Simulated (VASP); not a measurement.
Wanted: the native input for a VASP 6.6.1 run.

* Task: relaxation of cell and atoms
* Functional: r2SCAN
* Potentials or basis: VASP PAW PBE potentials, release 64 (Zr_sv, C)
* Cutoff: 660 eV
* k mesh: 7 × 7 × 7
* Occupations: fermi-dirac, width 0.0504 eV
* Spin: no spin polarisation
* Dipole correction: no
* Further INCAR settings: ALGO = Normal; EDIFF = 1e-07; IBRION = 2; EDIFFG = -0.01; NSW = 60; ISIF = 3

ZrC:

```
CELL_PARAMETERS angstrom
0.00000 2.14095 2.14095
2.14095 0.00000 2.14095
2.14095 2.14095 0.00000
ATOMIC_POSITIONS crystal
Zr 0.00000 0.00000 0.00000
C 0.50000 0.50000 0.50000
```

The input as run:

POSCAR

```
ZrC
1.0
    0.0000000000      2.1409510000      2.1409510000
    2.1409510000      0.0000000000      2.1409510000
    2.1409510000      2.1409510000      0.0000000000
Zr C
1 1
Direct
    0.0000000000      0.0000000000      0.0000000000
    0.5000000000      0.5000000000      0.5000000000
```

INCAR.step1

```
ALGO = Normal ; EDIFF = 1E-5
EDIFFG = -0.005 ; ENCUT = 660
GGA = PE ; GGA_COMPAT = False
IBRION = 2 ; ISIF = 3
ISMEAR = -1 ; LASPH = True
LCHARG = False ; LREAL = False
LWAVE = True ; NELM = 120
NELMIN = 4 ; NSW = 100
PREC = Accurate ; SIGMA = 0.0504
```

INCAR.step2

```
ALGO = Normal ; EDIFF = 1E-7
EDIFFG = -0.01 ; ENCUT = 660
GGA_COMPAT = False ; IBRION = 2
ISIF = 3 ; ISMEAR = -1
ISTART = 1 ; LASPH = True
LCHARG = False ; LMIXTAU = True
LREAL = False ; LWAVE = False
METAGGA = R2SCAN ; NELM = 120
NELMIN = 4 ; NSW = 60
PREC = Accurate ; SIGMA = 0.0504
```

KPOINTS

```
k-points
0
Gamma
  7 7 7
```

Potentials or basis: VASP PAW PBE potentials, release 64 (Zr_sv, C).

Launch:

```bash
$ cat potpaw_PBE.64/Zr_sv/POTCAR potpaw_PBE.64/C/POTCAR > POTCAR
$ cp INCAR.step1 INCAR
$ mpirun -np 1 vasp_std > vasp.out
$ cp INCAR.step2 INCAR
$ mpirun -np 1 vasp_std > vasp.out
```

It gave:

- Relaxed volume: 13.08 Å³/atom
- Relaxed cell: a = 3.332 Å, b = 3.332 Å, c = 3.332 Å, α = 60.00°, β = 60.00°, γ = 60.00°
- Space group after relaxing (to 0.1 Å): Fm-3m (No. 225)
- Pressure after relaxing: 0.1 GPa
- Band gap on the k mesh: zero (bands 8 and 9 overlap by 1.31 eV)

Caveat: the k points lie up to 0.33 Å⁻¹ apart in the final cell, too coarse for converged energies and pressures of a metal; the volume moved by over 15 % at a fixed basis, so the end points are rough; the PAW data sets were made with another functional, which shifts forces and pressure a little.

It took 8.1 min on 1 thread of Intel Xeon 8481C (shared host), peak memory 0.18 GiB.
